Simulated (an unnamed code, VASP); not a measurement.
TaC in VASP and in the unnamed code

```
Ta C
1.0
     0.00000    2.22721    2.22721
     2.22721    0.00000    2.22721
     2.22721    2.22721    0.00000
Ta C
1 1
Direct
  0.00000 0.00000 0.00000
  0.50000 0.50000 0.50000
```

Alike in both runs: task single point; functional r2SCAN; dispersion rVV10; k mesh 16 × 16 × 16; occupations gaussian, width 0.1 eV; no spin polarisation.

|  | VASP | unnamed code |
| --- | --- | --- |
| version | VASP 6.6.1 | unnamed code |
| potentials or method | VASP PAW PBE potentials, release 64 (Ta_sv_GW, C) | scalar-relativistic, plane waves, PAW |
| plane-wave cutoff (eV) | 770 | 500 |
| valence electrons in the cell | 17 | 17 |

VASP gave:

| Property | Result |
| --- | --- |
| gap on the k mesh at the Fermi level (eV) | none |
| pressure (GPa) | 0.1 |

Problem. What did the unnamed code give for the same quantities?

Solution. gap on the k mesh at the Fermi level (eV): none; pressure (GPa): 0.0.

VASP's potentials were made for PBE, not for r2SCAN. A gap of «none» marks a metal or a gap that the smearing closes.

Neither program's run includes spin-orbit coupling.

Cost of the runs:

|  | VASP | unnamed code |
| --- | --- | --- |
| wall time | not given | 2.2 s |
| run on | 1 core | 4 threads |
| processor | Intel Xeon Platinum 8259CL (Skylake/Cascade Lake) | Intel Xeon 6975P-C (Granite Rapids) |
| launch command | `mpirun -np 1 vasp_std > vasp.out` | `dft run input.yaml --threads 4 --pin off --max-ram 10240MiB --backend cpu --events-out ev --progress --plain --runs-dir out` |

Each time is that of a single run on a shared host, so it is rough. A run may also have computed things that aren't shown. The unnamed code was a development build. These times show the scale of the cost.
